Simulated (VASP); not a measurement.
Input of a VASP 6.6.1 run:

INCAR

```
SYSTEM = Sn
ALGO = Normal ; EDIFF = 1E-6
ENCUT = 500 ; GGA = PS
GGA_COMPAT = .FALSE. ; ISIF = 2
ISMEAR = 1 ; LASPH = .TRUE.
LCHARG = .FALSE. ; LREAL = .FALSE.
LWAVE = .FALSE. ; NBANDS = 28
NELM = 120 ; PREC = Accurate
SIGMA = 0.15
```

KPOINTS

```
k-points
0
G
  5 5 5
  0 0 0
```

The input POSCAR:

```
Sn
1.0
    4.8927450000      0.0000000000      0.0000000000
    0.0000000000      4.8927450000      0.0000000000
    0.0000000000      0.0000000000      4.8927450000
Sn
3
Direct
    0.0000000000      0.5000000000      0.5000000000
    0.5000000000      0.0000000000      0.5000000000
    0.5000000000      0.5000000000      0.0000000000
```

Potentials or basis: VASP PAW PBE potentials, release 64 (Sn_d).

Run with:

```console
$ cat potpaw_PBE.64/Sn_d/POTCAR > POTCAR
$ mpirun -np 1 vasp_std > vasp.out
```

Task: Estimate the pressure.

Result: -7.3 GPa.

Task: What does it give for the band gap on the k mesh?

Result: Zero (bands 21 and 22 overlap by 2.25 eV).

Caveat: the cell stands under tension; the PAW data sets were made with another functional, which shifts forces and pressure a little; spin-orbit coupling is left out, which moves the levels of the heavy elements.

The PBEsol single point behind this (3 atoms in its input) took 20 s of wall time on one MPI rank of Intel Xeon Platinum 8259CL (Skylake/Cascade Lake). The host was shared with other jobs.
